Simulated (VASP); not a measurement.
# HoO3 (P4/mmm) in VASP: notebook

HoO3 is run at these levels: PBE; tasks: relaxation of cell and atoms, single point.

Everything below comes from runs of VASP 6.6.1. Logs are shortened: lines on timing, memory, paths and dates and some standing lists are left out, and cuts for length are marked.

## Step 1: The cell of the first run

Symmetry: P4/mmm, No. 123, tetragonal system. Conventional cell: a = 3.410 Å, b = 3.410 Å, c = 4.223 Å, α = 90.00°, β = 90.00°, γ = 90.00°. Within 2.8 Å of Ho (site symmetry 4/mmm) lie 6 O at 2.11 to 2.41 Å. Within 2.8 Å of O (site symmetry 4/mmm) lie 6 O at 2.11 to 2.41 Å. Within 2.8 Å of O (site symmetry 4/mmm) lie 2 Ho at 2.11 Å and 4 O at 2.41 Å. Within 2.8 Å of O (site symmetry 4/mmm) lie 2 O at 2.11 Å and 4 Ho at 2.41 Å.

The cell was built from a structure type or drawn by symmetry, and may not be a known phase.

## Step 2: Relaxation of cell and atoms, PBE

File INCAR:

```
SYSTEM = HoO3
PREC = Accurate ; ENCUT = 600
EDIFF = 1E-7 ; ISMEAR = 0
SIGMA = 0.1 ; LREAL = .FALSE.
LASPH = .TRUE. ; NELM = 200
ALGO = Normal ; ISIF = 3
LWAVE = .FALSE. ; LCHARG = .FALSE.
GGA = PE ; IBRION = 2
NSW = 90 ; EDIFFG = -0.04
GGA_COMPAT = .FALSE. ; NELMIN = 4
LMAXMIX = 6
```

File KPOINTS:

```
Automatic mesh
0
G
  6 6 4
  0 0 0
```

File POSCAR:

```
HoO3
1.0
    3.4096256922      0.0000000000      0.0000000000
    0.0000000000      3.4096256922      0.0000000000
    0.0000000000      0.0000000000      4.2230392838
Ho O
1 3
Direct
    0.0000000000      0.0000000000      0.5000000000
    0.5000000000      0.5000000000      0.0000000000
    0.0000000000      0.0000000000      0.0000000000
    0.5000000000      0.5000000000      0.5000000000
```

Potentials or basis: VASP PAW PBE potentials, release 64 (Ho_3, O), 4f in core.

Run with:

```bash
cat potpaw_PBE.64/Ho_3/POTCAR potpaw_PBE.64/O/POTCAR > POTCAR
mpirun -np 1 vasp_std > vasp.out
```

OUTCAR:

```text
SYSTEM = HoO3
   PREC = Accurate
   ENCUT = 600
   EDIFF = 1E-7
   ISMEAR = 0
   LREAL = .FALSE.
   LASPH = .TRUE.
   NELM = 200
   ISIF = 3
   GGA = PE
   IBRION = 2
   NSW = 90
   EDIFFG = -0.04
   NELMIN = 4

 ion  position               nearest neighbor table
   1  0.000  0.000  0.500-   3 2.11   3 2.11   4 2.41   4 2.41   4 2.41   4 2.41
   2  0.500  0.500  0.000-
   3  0.000  0.000  0.000-   1 2.11   1 2.11
   4  0.500  0.500  0.500-   1 2.41   1 2.41   1 2.41   1 2.41

  LATTYP: Found a simple tetragonal cell.
 ALAT       =     3.4096256922
 C/A-ratio  =     1.2385638968

  Lattice vectors:

 A1 = (   3.4096256922,   0.0000000000,   0.0000000000)
 A2 = (   0.0000000000,   3.4096256922,   0.0000000000)
 A3 = (   0.0000000000,   0.0000000000,   4.2230392838)

Analysis of symmetry for initial positions (statically):
=====================================================================
 Subroutine PRICEL returns:
 Original cell was already a primitive cell.

 Routine SETGRP: Setting up the symmetry group for a
 simple tetragonal supercell.

 Subroutine GETGRP returns: Found 16 space group operations
 (whereof 16 operations were pure point group operations)
 out of a pool of 16 trial point group operations.

The static configuration has the point symmetry D_4h.

Analysis of symmetry for dynamics (positions and initial velocities):
=====================================================================
 Subroutine PRICEL returns:
 Original cell was already a primitive cell.

 Routine SETGRP: Setting up the symmetry group for a
 simple tetragonal supercell.

 Subroutine GETGRP returns: Found 16 space group operations
 (whereof 16 operations were pure point group operations)
 out of a pool of 16 trial point group operations.

The dynamic configuration has the point symmetry D_4h.

 Subroutine INISYM returns: Found 16 space group operations
 (whereof 16 operations are pure point group operations),
 and found     1 'primitive' translations

----------------------------------------------------------------------------------------

                                     Primitive cell

  volume of cell :      49.0951

  direct lattice vectors                    reciprocal lattice vectors
     3.409625692  0.000000000  0.000000000     0.293287325  0.000000000  0.000000000
     0.000000000  3.409625692  0.000000000     0.000000000  0.293287325  0.000000000
     0.000000000  0.000000000  4.223039284     0.000000000  0.000000000  0.236796282

  length of vectors
     3.409625692  3.409625692  4.223039284     0.293287325  0.293287325  0.236796282

  position of ions in fractional coordinates (direct lattice)
     0.000000000  0.000000000  0.500000000
     0.500000000  0.500000000  0.000000000
     0.000000000  0.000000000  0.000000000
     0.500000000  0.500000000  0.500000000

  ion indices of the primitive-cell ions
   primitive index   ion index
                 1           1
                 2           2
                 3           3
                 4           4

----------------------------------------------------------------------------------------

 KPOINTS: Automatic mesh

Automatic generation of k-mesh.
 Grid dimensions read from file:
 generate k-points for:    6    6    4

 Generating k-lattice:

  Cartesian coordinates                     Fractional coordinates (reciprocal lattice)
     0.048881221  0.000000000  0.000000000     0.166666667  0.000000000  0.000000000
     0.000000000  0.048881221  0.000000000     0.000000000  0.166666667  0.000000000
     0.000000000  0.000000000  0.059199070     0.000000000  0.000000000  0.250000000

  Length of vectors
     0.048881221  0.048881221  0.059199070

  Shift w.r.t. Gamma in fractional coordinates (k-lattice)
     0.000000000  0.000000000  0.000000000

 Subroutine IBZKPT returns following result:
 ===========================================

 Found     30 irreducible k-points:

 Following reciprocal coordinates:
            Coordinates               Weight
  0.000000  0.000000  0.000000      1.000000
  0.166667  0.000000  0.000000      4.000000
  0.333333  0.000000  0.000000      4.000000
  0.500000  0.000000  0.000000      2.000000
  0.166667  0.166667  0.000000      4.000000
  0.333333  0.166667  0.000000      8.000000
[... 16 lines left out ...]
  0.333333  0.000000  0.500000      4.000000
  0.500000  0.000000  0.500000      2.000000
 [... further k-points ...]
   k-points           NKPTS =     30   k-points in BZ     NKDIM =     30   number of bands    NBANDS=     17
   number of dos      NEDOS =    301   number of ions     NIONS =      4
   total plane-waves  NPLWV =  28224
   dimension x,y,z NGX =    28 NGY =   28 NGZ =   36
   dimension x,y,z NGXF=    56 NGYF=   56 NGZF=   72
   ions per type =               1   3
   NGX,Y,Z   is equivalent  to a cutoff of  13.65, 13.65, 14.17 a.u.
   NGXF,Y,Z  is equivalent  to a cutoff of  27.30, 27.30, 28.34 a.u.
 SYSTEM =  HoO3
   PREC   = accura    normal or accurate (medium, high low for compatibility)
   ISTART =      0    job   : 0-new  1-cont  2-samecut
   ICHARG =      2    charge: 1-file 2-atom 10-const
   ISPIN  =      1    spin polarized calculation?
   LNONCOLLINEAR =      F non collinear calculations
   LSORBIT =      F    spin-orbit coupling
   LASPH  =      T    aspherical Exc in radial PAW
   ENCUT  =  600.0 eV  44.10 Ry    6.64 a.u.   6.81  6.81  8.43*2*pi/ulx,y,z
   NELM   =    200;   NELMIN=  4; NELMDL= -5     # of ELM steps
   EDIFF  = 0.1E-06   stopping-criterion for ELM
   LREAL  =      F    real-space projection
   EDIFFG = -.4E-01   stopping-criterion for IOM
   NSW    =     90    number of steps for IOM
   IBRION =      2    ionic relax: 0-MD 1-quasi-New 2-CG
   NFREE  =      1    steps in history (QN), initial steepest desc. (CG)
   ISIF   =      3    stress and relaxation
   ISYM   =      2    0-nonsym 1-usesym 2-fastsym
   POTIM  = 0.5000    time-step for ionic-motion
   TEBEG  =    0.0;   TEEND  =   0.0 temperature during run
   PSTRESS=    0.0 pullay stress
   NELECT =      27.0000    total number of electrons
   NUPDOWN=      -1.0000    fix difference up-down
   EMIN   =  10.00;   EMAX   =-10.00  energy-range for DOS
   EFERMI =   0.00;   METHOD = LEGACY
   ISMEAR =     0;   SIGMA  =   0.10  broadening in eV -4-tet -1-fermi 0-gaus
   EFERMI_NEDOS =   21; number of points for ismear=-14 and -15
   IALGO  =     38    algorithm
   IMIX   =      4    mixing-type and parameters
     AMIX     =   0.40;   BMIX     =  1.00
     AMIX_MAG =   1.60;   BMIX_MAG =  1.00
  volume/ion in A,a.u.               =      12.27        82.83
  Fermi-wavevector in a.u.,A,eV,Ry     =   1.341271  2.534635 24.476993  1.799008
  Thomas-Fermi vector in A             =   2.469518
   LORBIT       =      0    0 simple, 1 ext, 2 COOP (PROOUT), +10 PAW based schemes
   GGA     = PE    functional components
   LHFCALC =     F    Hartree Fock is set to
   AEXX    =    0.0000 exact exchange contribution
   IVDW    =     0    specifies the selected vdW correction
   LEPSILON=     F    determine dielectric tensor
   LRPA    =     F    only Hartree local field effects (RPA)
 conjugate gradient relaxation of ions
 non-spin polarized calculation
 Gauss-broadening in eV      SIGMA  =   0.10
  energy-cutoff  :      600.00
  volume of cell :       49.10
 maximum number of plane-waves:      1664
 NGX is ok and might be reduce to    28
   NGX = 13   NGY = 13   NGZ = 17

--------------------------------------- Ionic step        1  -------------------------------------------

 number of electron      26.9999990 magnetization

 Free energy of the ion-electron system (eV)
  ---------------------------------------------------
  ext. energy  EPLUGINS =         0.00000000
  ---------------------------------------------------
  free energy    TOTEN  =       -24.37036856 eV

  energy without entropy =      -24.35708788  energy(sigma->0) =      -24.36372822

------------------------ aborting loop because EDIFF is reached ----------------------------------------

  FORCE on cell =-STRESS in cart. coord.  units (eV):
  Direction    XX          YY          ZZ          XY          YZ          ZX
  --------------------------------------------------------------------------------------
  -------------------------------------------------------------------------------------
  Total       -0.0282345     -0.0282345      0.7495920      0.0000000      0.0000000      0.0000000
  in kB       -0.9214070     -0.9214070     24.4622845      0.0000000      0.0000000      0.0000000
  external PRESSURE =       7.5398235 kB  Pullay stress =       0.0000000 kB
[... 289 lines left out ...]
  energy  without entropy=      -24.3527676322  energy(sigma->0) =      -24.36540611

--------------------------------------- Ionic step        9  -------------------------------------------

 number of electron      27.0000005 magnetization

 Free energy of the ion-electron system (eV)
  ---------------------------------------------------
  ext. energy  EPLUGINS =         0.00000000
  ---------------------------------------------------
  free energy    TOTEN  =       -24.37926729 eV

  energy without entropy =      -24.35272442  energy(sigma->0) =      -24.36599585

 E-fermi :   2.7392     XC(G=0): -10.9992

 val. band max:        2.7087706587   @ k =   0.1667   0.0000   0.5000
 cond. band min:       2.7412179797   @ k =   0.5000   0.0000   0.2500
 fundamental gap:      0.0324473211
 Fermi energy:         2.7391816153

 k-point     1 :       0.0000    0.0000    0.0000
  band No.  band energies     occupation
      1     -20.2352      2.00000
      2     -20.1742      2.00000
      3     -20.1742      2.00000
      4     -16.3691      2.00000
      5     -14.8413      2.00000
      6     -12.7080      2.00000
[... 9 lines left out ...]
     16       3.8240      0.00000
     17       6.9544      0.00000
[... 443 lines left out ...]
      1     -21.1548      2.00000
      2     -20.5820      2.00000
      3     -20.0657      2.00000
      4     -14.5193      2.00000
      5     -14.3058      2.00000
      6     -13.1875      2.00000
[... 9 lines left out ...]
     16       7.9298      0.00000
     17       8.8491      0.00000

 [... further k-points ...]

------------------------ aborting loop because EDIFF is reached ----------------------------------------

  FORCE on cell =-STRESS in cart. coord.  units (eV):
  Direction    XX          YY          ZZ          XY          YZ          ZX
  --------------------------------------------------------------------------------------
  -------------------------------------------------------------------------------------
  Total        0.0397540      0.0397540      0.1296277      0.0000000     -0.0000000      0.0000000
  in kB        1.3126085      1.3126085      4.2800832      0.0000000     -0.0000000      0.0000000
  external PRESSURE =       2.3017667 kB  Pullay stress =       0.0000000 kB
[... 19 lines left out ...]
  FREE ENERGIE OF THE ION-ELECTRON SYSTEM (eV)
  ---------------------------------------------------
  free  energy   TOTEN  =       -24.3792672869 eV

  energy  without entropy=      -24.3527244170  energy(sigma->0) =      -24.36599585

 reached required accuracy - stopping structural energy minimisation
```

Wall time 1.7 min (1 thread of Intel Xeon 6975P-C (Granite Rapids), shared host); peak memory 0.2 GiB.

Results:

```yaml
Free_energy: -24.3793 eV
Relaxed_volume: 12.13 Å³/atom
Relaxed_cell: a = 3.340 Å, b = 3.340 Å, c = 4.348 Å, α = 90.00°, β = 90.00°, γ = 90.00°
Space_group_after_relaxing_to_0.1_Å: P4/mmm (No. 123)
Energy_gained_by_relaxing: 2.2 meV/atom
Ionic_steps: 9
Pressure_after_relaxing: 0.2 GPa
Band_gap_on_the_k_mesh: zero (an odd number of electrons rules out a gap without spin polarisation)
```

Stress tensor (GPa, compression positive):
```
0.13 0.00 0.00
0.00 0.13 0.00
0.00 0.00 0.43
```

Step by step:
```tsv
step	energy change (eV)	largest force (eV/Å)	pressure (GPa)	volume (Å³)
1	0.0000	0.0000	0.75	49.10
2	-0.0025	0.0000	-1.01	49.51
3	-0.0026	0.0000	-0.70	49.42
4	-0.0043	0.0000	-0.31	49.19
5	-0.0062	0.0000	0.33	48.79
6	-0.0053	0.0000	1.87	47.98
7	-0.0066	0.0000	0.83	48.51
8	-0.0077	0.0000	0.57	48.52
9	-0.0089	0.0000	0.23	48.52
```

Final structure:
```yaml
crystal:
  lattice:
    - [3.34049, 0.00000, 0.00000]
    - [0.00000, 3.34049, 0.00000]
    - [0.00000, 0.00000, 4.34846]
  atoms:
    - { symbol: Ho, position: [0.00000, 0.00000, 0.50000] }
    - { symbol: O, position: [0.50000, 0.50000, 0.00000] }
    - { symbol: O, position: [0.00000, 0.00000, 0.00000] }
    - { symbol: O, position: [0.50000, 0.50000, 0.50000] }
```

Levels at points of the mesh, in eV from the Fermi level:
| k point | band 9 | band 10 | band 11 | band 12 | band 13 | band 14 | band 15 | band 16 | band 17 |
| --- | --- | --- | --- | --- | --- | --- | --- | --- | --- |
| (0.00, 0.00, 0.00) | -3.58 | -2.47 | -2.47 | -1.42 | 0.44 | 0.44 | 0.87 | 1.08 | 4.22 |
| (0.50, 0.00, 0.00) | -4.69 | -1.93 | -1.66 | -1.49 | -1.48 | -1.36 | 0.98 | 4.67 | 5.17 |
| (0.50, 0.50, 0.00) | -4.78 | -2.87 | -2.87 | -1.38 | 0.90 | 0.90 | 1.06 | 3.01 | 3.01 |
| (0.00, 0.00, 0.50) | -3.40 | -2.98 | -2.98 | -2.60 | -1.55 | 0.27 | 0.27 | 0.99 | 4.59 |
| (0.50, 0.00, 0.50) | -4.10 | -3.34 | -2.06 | -1.96 | -1.89 | -1.87 | -1.63 | 5.19 | 6.11 |
| (0.50, 0.50, 0.50) | -3.96 | -3.28 | -3.28 | -2.44 | -1.81 | 0.76 | 0.76 | 5.18 | 5.18 |

Caveat: the k points lie up to 0.36 Å⁻¹ apart in the final cell, too coarse for converged energies and pressures of a metal; spin-orbit coupling is left out, which moves the levels of the heavy elements; the 4f electrons are frozen in the core, so they carry no moment and show no levels; an odd number of electrons without spin polarisation forces a metal; a magnetic or distorted state may lie lower; the run has no spin polarisation. With open d or f shells a metallic result of PBE can be an artefact of self-interaction; +U or a hybrid may open a gap.

(Continued in part 2 of 3.)
